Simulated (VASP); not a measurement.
Write the native input for VASP 6.6.1 that does the following.

- Task: single point
- Functional: LDA
- Potentials or basis: VASP PAW LDA potentials, release 64 (La, O)
- Cutoff: 600 eV
- k mesh: 6 × 6 × 4
- Occupations: gaussian, width 0.01 eV
- Spin: no spin polarisation
- Dipole correction: no
- Further INCAR settings: ALGO = Normal; EDIFF = 1e-06; NBANDS = 28

The structure of La2O3 lies in POSCAR:

```
La2O3
1.0
    3.9307778800      0.0000000000      0.0000000000
   -1.9653889400      3.4041535000      0.0000000000
    0.0000000000      0.0000000000      6.1119535200
La O
2 3
Direct
    0.6666666667      0.3333333333      0.7537643200
    0.3333333333      0.6666666667      0.2462356800
    0.6666666667      0.3333333333      0.3541093500
    0.3333333333      0.6666666667      0.6458906500
    0.0000000000      0.0000000000      0.0000000000
```

The input as run:

INCAR

```
SYSTEM = La2O3
PREC = Accurate ; ENCUT = 600
EDIFF = 1E-6 ; ISMEAR = 0
SIGMA = 0.01 ; LREAL = .FALSE.
LASPH = .TRUE. ; NELM = 200
ALGO = Normal ; ISIF = 2
LWAVE = .FALSE. ; LCHARG = .FALSE.
NBANDS = 28 ; GGA_COMPAT = .FALSE.
LMAXMIX = 6
```

KPOINTS

```
Automatic mesh
0
G
  6 6 4
  0 0 0
```

Potentials or basis: VASP PAW LDA potentials, release 64 (La, O).

Command:

```console
$ cat potpaw_LDA.64/La/POTCAR potpaw_LDA.64/O/POTCAR > POTCAR
$ mpirun -np 1 vasp_std > vasp.out
```

Results of the run:

The pressure is -6.5 GPa. The largest force is 0.161 eV/Å and the band gap on the k mesh is 3.72 eV (least direct gap 3.82 eV).

Caveat: the cell stands under tension; spin-orbit coupling is left out, which moves the levels of the heavy elements.

It took 85 s on 1 thread of Intel Xeon 8481C, with other jobs on the host, peak memory 0.23 GiB.
